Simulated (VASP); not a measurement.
# LiHF2 (R3m) in VASP: single point with LDA

Aim: the single point of LiHF2 with LDA.

Program: VASP 6.6.1. These are calculated values, not measurements. Logs are shortened: lines on timing, memory, paths and dates and some standing lists are left out, and cuts for length are marked.

## Step 1: The cell of the first run

The structure is trigonal, space group R3m (No. 160). Conventional cell: a = 2.886 Å, b = 2.886 Å, c = 12.989 Å, α = 90.00°, β = 90.00°, γ = 120.00°. Within 2.9 Å of Li (site symmetry 3m) lie 6 F at 1.93 to 1.98 Å and 6 H at 2.69 to 2.77 Å and 6 Li at 2.89 Å. H (site symmetry 3m) has 2 F at 1.14 Å within 1.5 Å. F (site symmetry 3m) has 1 H at 1.14 Å within 1.5 Å. F (site symmetry 3m) has 1 H at 1.14 Å within 1.5 Å.

## Step 2: Single point, LDA (all Li atoms moved +0.050 Å, as atom 1 along Cartesian [0 0 1])

The input, INCAR:

```
PREC = Accurate
ENCUT = 750
EDIFF = 1E-6
ISMEAR = 0
SIGMA = 0.05
LREAL = F
LASPH = T
NELM = 120
ALGO = Normal
ISIF = 2
LWAVE = F
LCHARG = T
LELF = T
LVHAR = T
NBANDS = 17
GGA_COMPAT = F
```

The input, KPOINTS:

```
Automatic mesh
0
Gamma
  9 9 9
```

The input, POSCAR:

```
LiHF2
1.0
    1.4427881604      0.8329941328      4.3296110341
   -1.4427881604      0.8329941328      4.3296110341
    0.0000000000     -1.6659882656      4.3296110341
Li H F
1 1 2
Direct
    0.0038494605      0.0038494605      0.0038494605
    0.5000000000      0.5000000000      0.5000000000
    0.4125119035      0.4125119035      0.4125119035
    0.5874880965      0.5874880965      0.5874880965
```

Potentials or basis: VASP PAW LDA potentials, release 64 (Li_sv, H, F).

On the command line:

```console
cat potpaw_LDA.64/Li_sv/POTCAR potpaw_LDA.64/H/POTCAR potpaw_LDA.64/F/POTCAR > POTCAR
mpirun -np 1 vasp_std > vasp.out
```

OUTCAR:

```text
PREC = Accurate
   ENCUT = 750
   EDIFF = 1E-6
   ISMEAR = 0
   LREAL = F
   LASPH = T
   NELM = 120
   ISIF = 2

 ion  position               nearest neighbor table
   1  0.004  0.004  0.004-   3 1.93   3 1.93   3 1.93   4 1.98   4 1.98   4 1.98
   2  0.500  0.500  0.500-   3 1.14   4 1.14
   3  0.413  0.413  0.413-   2 1.14   1 1.93   1 1.93   1 1.93
   4  0.587  0.587  0.587-   2 1.14   1 1.98   1 1.98   1 1.98

  LATTYP: Found a trigonal (rhomboedric) cell.
 ALAT       =     4.6390784222
 COS(alpha) =     0.8065486758

  Lattice vectors:

 A1 = (   1.4427881604,   0.8329941328,   4.3296110341)
 A2 = (  -1.4427881604,   0.8329941328,   4.3296110341)
 A3 = (   0.0000000000,  -1.6659882656,   4.3296110341)

Analysis of symmetry for initial positions (statically):
=====================================================================
 Subroutine PRICEL returns:
 Original cell was already a primitive cell.

 Routine SETGRP: Setting up the symmetry group for a
 trigonal (rhombohedral) supercell.

 Subroutine GETGRP returns: Found  6 space group operations
 (whereof  6 operations were pure point group operations)
 out of a pool of 12 trial point group operations.

The static configuration has the point symmetry C_3v.

Analysis of symmetry for dynamics (positions and initial velocities):
=====================================================================
 Subroutine PRICEL returns:
 Original cell was already a primitive cell.

 Routine SETGRP: Setting up the symmetry group for a
 trigonal (rhombohedral) supercell.

 Subroutine GETGRP returns: Found  6 space group operations
 (whereof  6 operations were pure point group operations)
 out of a pool of 12 trial point group operations.

The dynamic configuration has the point symmetry C_3v.

 Subroutine INISYM returns: Found  6 space group operations
 (whereof  6 operations are pure point group operations),
 and found     1 'primitive' translations

----------------------------------------------------------------------------------------

                                     Primitive cell

  volume of cell :      31.2208

  direct lattice vectors                    reciprocal lattice vectors
     1.442788160  0.832994133  4.329611034     0.346551222  0.200081441  0.076989210
    -1.442788160  0.832994133  4.329611034    -0.346551222  0.200081441  0.076989210
     0.000000000 -1.665988266  4.329611034     0.000000000 -0.400162883  0.076989210

  length of vectors
     4.639078422  4.639078422  4.639078422     0.407501744  0.407501744  0.407501744

  position of ions in fractional coordinates (direct lattice)
     0.003849460  0.003849460  0.003849460
     0.500000000  0.500000000  0.500000000
     0.412511903  0.412511903  0.412511903
     0.587488097  0.587488097  0.587488097

  ion indices of the primitive-cell ions
   primitive index   ion index
                 1           1
                 2           2
                 3           3
                 4           4

----------------------------------------------------------------------------------------

 KPOINTS: Automatic mesh

Automatic generation of k-mesh.
 Grid dimensions read from file:
 generate k-points for:    9    9    9

 Generating k-lattice:

  Cartesian coordinates                     Fractional coordinates (reciprocal lattice)
     0.038505691  0.022231271  0.008554357     0.111111111  0.000000000  0.000000000
    -0.038505691  0.022231271  0.008554357     0.000000000  0.111111111  0.000000000
     0.000000000 -0.044462543  0.008554357     0.000000000  0.000000000  0.111111111

  Length of vectors
     0.045277972  0.045277972  0.045277972

  Shift w.r.t. Gamma in fractional coordinates (k-lattice)
     0.000000000  0.000000000  0.000000000

 Subroutine IBZKPT returns following result:
 ===========================================

 Found     85 irreducible k-points:

 Following reciprocal coordinates:
            Coordinates               Weight
  0.000000  0.000000  0.000000      1.000000
  0.111111  0.000000  0.000000      6.000000
  0.222222  0.000000  0.000000      6.000000
  0.333333  0.000000  0.000000      6.000000
  0.444444  0.000000  0.000000      6.000000
  0.111111  0.111111  0.000000      6.000000
[... 16 lines left out ...]
 -0.333333  0.333333  0.000000      6.000000
  0.444444  0.444444  0.000000      6.000000
 [... further k-points ...]
   k-points           NKPTS =     85   k-points in BZ     NKDIM =     85   number of bands    NBANDS=     17
   number of dos      NEDOS =    301   number of ions     NIONS =      4
   total plane-waves  NPLWV =  74088
   dimension x,y,z NGX =    42 NGY =   42 NGZ =   42
   dimension x,y,z NGXF=    84 NGYF=   84 NGZF=   84
   ions per type =               1   1   2
   NGX,Y,Z   is equivalent  to a cutoff of  15.05, 15.05, 15.05 a.u.
   NGXF,Y,Z  is equivalent  to a cutoff of  30.10, 30.10, 30.10 a.u.
 SYSTEM =  unknown system
   PREC   = accura    normal or accurate (medium, high low for compatibility)
   ISTART =      0    job   : 0-new  1-cont  2-samecut
   ICHARG =      2    charge: 1-file 2-atom 10-const
   ISPIN  =      1    spin polarized calculation?
   LNONCOLLINEAR =      F non collinear calculations
   LSORBIT =      F    spin-orbit coupling
   LASPH  =      T    aspherical Exc in radial PAW
   ENCUT  =  750.0 eV  55.12 Ry    7.42 a.u.  10.36 10.36 10.36*2*pi/ulx,y,z
   NELM   =    120;   NELMIN=  2; NELMDL= -5     # of ELM steps
   EDIFF  = 0.1E-05   stopping-criterion for ELM
   LREAL  =      F    real-space projection
   EDIFFG = 0.1E-04   stopping-criterion for IOM
   NSW    =      0    number of steps for IOM
   IBRION =     -1    ionic relax: 0-MD 1-quasi-New 2-CG
   NFREE  =      0    steps in history (QN), initial steepest desc. (CG)
   ISIF   =      2    stress and relaxation
   ISYM   =      2    0-nonsym 1-usesym 2-fastsym
   POTIM  = 0.5000    time-step for ionic-motion
   TEBEG  =    0.0;   TEEND  =   0.0 temperature during run
   PSTRESS=    0.0 pullay stress
   NELECT =      18.0000    total number of electrons
   NUPDOWN=      -1.0000    fix difference up-down
   EMIN   =  10.00;   EMAX   =-10.00  energy-range for DOS
   EFERMI =   0.00;   METHOD = LEGACY
   ISMEAR =     0;   SIGMA  =   0.05  broadening in eV -4-tet -1-fermi 0-gaus
   EFERMI_NEDOS =   21; number of points for ismear=-14 and -15
   IALGO  =     38    algorithm
   IMIX   =      4    mixing-type and parameters
     AMIX     =   0.40;   BMIX     =  1.00
     AMIX_MAG =   1.60;   BMIX_MAG =  1.00
  volume/ion in A,a.u.               =       7.81        52.67
  Fermi-wavevector in a.u.,A,eV,Ry     =   1.362545  2.574836 25.259601  1.856528
  Thomas-Fermi vector in A             =   2.489025
   LORBIT       =      0    0 simple, 1 ext, 2 COOP (PROOUT), +10 PAW based schemes
   GGA     = CA    functional components
   LHFCALC =     F    Hartree Fock is set to
   AEXX    =    0.0000 exact exchange contribution
   IVDW    =     0    specifies the selected vdW correction
   LEPSILON=     F    determine dielectric tensor
   LRPA    =     F    only Hartree local field effects (RPA)
 non-spin polarized calculation
 Gauss-broadening in eV      SIGMA  =   0.05
  energy-cutoff  :      750.00
  volume of cell :       31.22
 maximum number of plane-waves:      1477
 NGX is ok and might be reduce to    42
   NGX = 21   NGY = 21   NGZ = 21

 number of electron      17.9999997 magnetization

 Free energy of the ion-electron system (eV)
  ---------------------------------------------------
  ext. energy  EPLUGINS =         0.00000000
  ---------------------------------------------------
  free energy    TOTEN  =       -19.82997664 eV

  energy without entropy =      -19.82997664  energy(sigma->0) =      -19.82997664

 E-fermi :  -2.2262     XC(G=0): -10.1863

 val. band max:       -2.6345046639   @ k =   0.4444   0.4444   0.4444
 cond. band min:       5.5501381648   @ k =   0.0000   0.0000   0.0000
 fundamental gap:      8.1846428287
 Fermi energy:        -2.2262254408

 k-point     1 :       0.0000    0.0000    0.0000
  band No.  band energies     occupation
      1     -41.8820      2.00000
      2     -23.5504      2.00000
      3     -21.9658      2.00000
      4      -8.5892      2.00000
      5      -3.1554      2.00000
      6      -3.1554      2.00000
[... 9 lines left out ...]
     16      21.5181      0.00000
     17      21.5181      0.00000

 k-point     2 :       0.1111    0.0000    0.0000
  band No.  band energies     occupation
      1     -41.8767      2.00000
      2     -23.5078      2.00000
      3     -21.9435      2.00000
      4      -8.5238      2.00000
      5      -3.4978      2.00000
      6      -3.2122      2.00000
[... 9 lines left out ...]
     16      19.0388      0.00000
     17      21.5239      0.00000

 k-point     3 :       0.2222    0.0000    0.0000
  band No.  band energies     occupation
      1     -41.8633      2.00000
      2     -23.3968      2.00000
      3     -21.8874      2.00000
      4      -8.3574      2.00000
      5      -4.2341      2.00000
      6      -3.5314      2.00000
[... 9 lines left out ...]
     16      17.5409      0.00000
     17      21.3982      0.00000

 k-point     4 :       0.3333    0.0000    0.0000
  band No.  band energies     occupation
      1     -41.8480      2.00000
      2     -23.2643      2.00000
      3     -21.8246      2.00000
      4      -8.1705      2.00000
      5      -4.9493      2.00000
      6      -4.0115      2.00000
[... 9 lines left out ...]
     16      17.4628      0.00000
     17      20.7003      0.00000

 k-point     5 :       0.4444    0.0000    0.0000
  band No.  band energies     occupation
      1     -41.8380      2.00000
      2     -23.1738      2.00000
      3     -21.7844      2.00000
      4      -8.0539      2.00000
      5      -5.3717      2.00000
      6      -4.2889      2.00000
[... 9 lines left out ...]
     16      17.4140      0.00000
     17      19.3628      0.00000

 k-point     6 :       0.1111    0.1111    0.0000
  band No.  band energies     occupation
      1     -41.8767      2.00000
      2     -23.4988      2.00000
      3     -21.9572      2.00000
      4      -8.4851      2.00000
      5      -3.4391      2.00000
      6      -3.2802      2.00000
[... 9 lines left out ...]
     16      18.9008      0.00000
     17      21.8207      0.00000

 k-point     7 :       0.2222    0.1111    0.0000
  band No.  band energies     occupation
      1     -41.8673      2.00000
      2     -23.4131      2.00000
      3     -21.9307      2.00000
      4      -8.3336      2.00000
      5      -3.9879      2.00000
      6      -3.5310      2.00000
[... 9 lines left out ...]
     16      17.7774      0.00000
     17      21.8557      0.00000

 k-point     8 :       0.3333    0.1111    0.0000
  band No.  band energies     occupation
      1     -41.8529      2.00000
      2     -23.2856      2.00000
      3     -21.8777      2.00000
      4      -8.1403      2.00000
      5      -4.6948      2.00000
      6      -3.8366      2.00000
[... 9 lines left out ...]
     16      17.2890      0.00000
     17      20.9174      0.00000
[... 203 lines left out ...]
      1     -41.8413      2.00000
      2     -23.2005      2.00000
      3     -21.8010      2.00000
      4      -8.0824      2.00000
      5      -4.7920      2.00000
      6      -4.4779      2.00000
[... 9 lines left out ...]
     16      16.9843      0.00000
     17      22.3479      0.00000

 k-point    20 :       0.3333    0.3333    0.0000
  band No.  band energies     occupation
      1     -41.8479      2.00000
      2     -23.1687      2.00000
      3     -21.9573      2.00000
      4      -7.7953      2.00000
      5      -4.9578      2.00000
      6      -4.1811      2.00000
[... 9 lines left out ...]
     16      17.2839      0.00000
     17      21.2598      0.00000

 k-point    21 :       0.4444    0.3333    0.0000
  band No.  band energies     occupation
      1     -41.8403      2.00000
      2     -23.0793      2.00000
      3     -21.9516      2.00000
      4      -7.6355      2.00000
      5      -5.2443      2.00000
      6      -4.2695      2.00000
[... 9 lines left out ...]
     16      17.2692      0.00000
     17      20.9368      0.00000

 k-point    22 :      -0.4444    0.3333    0.0000
  band No.  band energies     occupation
      1     -41.8336      2.00000
      2     -23.0265      2.00000
      3     -21.9105      2.00000
      4      -7.6096      2.00000
      5      -5.2471      2.00000
      6      -4.3477      2.00000
[... 9 lines left out ...]
     16      17.2723      0.00000
     17      20.7179      0.00000

 k-point    23 :      -0.3333    0.3333    0.0000
  band No.  band energies     occupation
      1     -41.8310      2.00000
      2     -23.0385      2.00000
      3     -21.8504      2.00000
      4      -7.7258      2.00000
      5      -4.9855      2.00000
      6      -4.6898      2.00000
[... 9 lines left out ...]
     16      17.2728      0.00000
     17      21.3845      0.00000

 k-point    24 :       0.4444    0.4444    0.0000
  band No.  band energies     occupation
      1     -41.8380      2.00000
      2     -23.0238      2.00000
      3     -21.9855      2.00000
      4      -7.4786      2.00000
      5      -5.4979      2.00000
      6      -4.3713      2.00000
[... 9 lines left out ...]
     16      17.1340      0.00000
     17      21.0044      0.00000

 [... further k-points ...]
[... 5 lines left out ...]
  --------------------------------------------------------------------------------------
  -------------------------------------------------------------------------------------
  Total       -0.1112996     -0.1112996      0.1100307      0.0000000      0.0000000     -0.0000000
  in kB       -5.7116246     -5.7116246      5.6465050      0.0000000      0.0000000     -0.0000000
  external PRESSURE =      -1.9255814 kB  Pullay stress =       0.0000000 kB

 VOLUME and BASIS-vectors are now :
 -----------------------------------------------------------------------------
  energy-cutoff  :      750.00
  volume of cell :       31.22
      direct lattice vectors                 reciprocal lattice vectors
     1.442788160  0.832994133  4.329611034     0.346551222  0.200081441  0.076989210
    -1.442788160  0.832994133  4.329611034    -0.346551222  0.200081441  0.076989210
     0.000000000 -1.665988266  4.329611034     0.000000000 -0.400162883  0.076989210

 POSITION                                       TOTAL-FORCE (eV/Angst)
 -----------------------------------------------------------------------------------
      0.00000      0.00000      0.05000         0.000000     -0.000000     -0.232339
      0.00000      0.00000      6.49442         0.000000     -0.000000      0.226401
      0.00000      0.00000      5.35805         0.000000      0.000000     -0.077740
      0.00000      0.00000      7.63078         0.000000     -0.000000      0.083677
 -----------------------------------------------------------------------------------
    total drift:                               -0.000000      0.000000     -0.000081

  FREE ENERGIE OF THE ION-ELECTRON SYSTEM (eV)
  ---------------------------------------------------
  free  energy   TOTEN  =       -19.8299766416 eV

  energy  without entropy=      -19.8299766416  energy(sigma->0) =      -19.82997664
```

It took 95 s on 1 thread of Intel Xeon (Emerald Rapids), shared host; peak memory 0.24 GiB.

Results:

```
Free energy            : -19.8300 eV
Pressure               : -0.2 GPa
Largest force          : 0.232 eV/Å
Band gap on the k mesh : 8.18 eV (least direct gap 8.35 eV)
```

Forces in eV/Å, atoms in the order of the input:
```
Li   0.000  0.000 -0.232
H    0.000  0.000  0.226
F    0.000  0.000 -0.078
F    0.000  0.000  0.084
```

Levels at points of the mesh, in eV from the valence-band top:
| k point | band 7 | band 8 | band 9 | band 10 | band 11 | band 12 |
| --- | --- | --- | --- | --- | --- | --- |
| (0.00, 0.00, 0.00) | -0.35 | -0.17 | -0.17 | 8.18 | 12.93 | 17.19 |

Caveat: the cell differs from its parent crystal (all Li atoms moved +0.050 Å, as atom 1 along Cartesian [0 0 1]). A k mesh can miss the band edges.
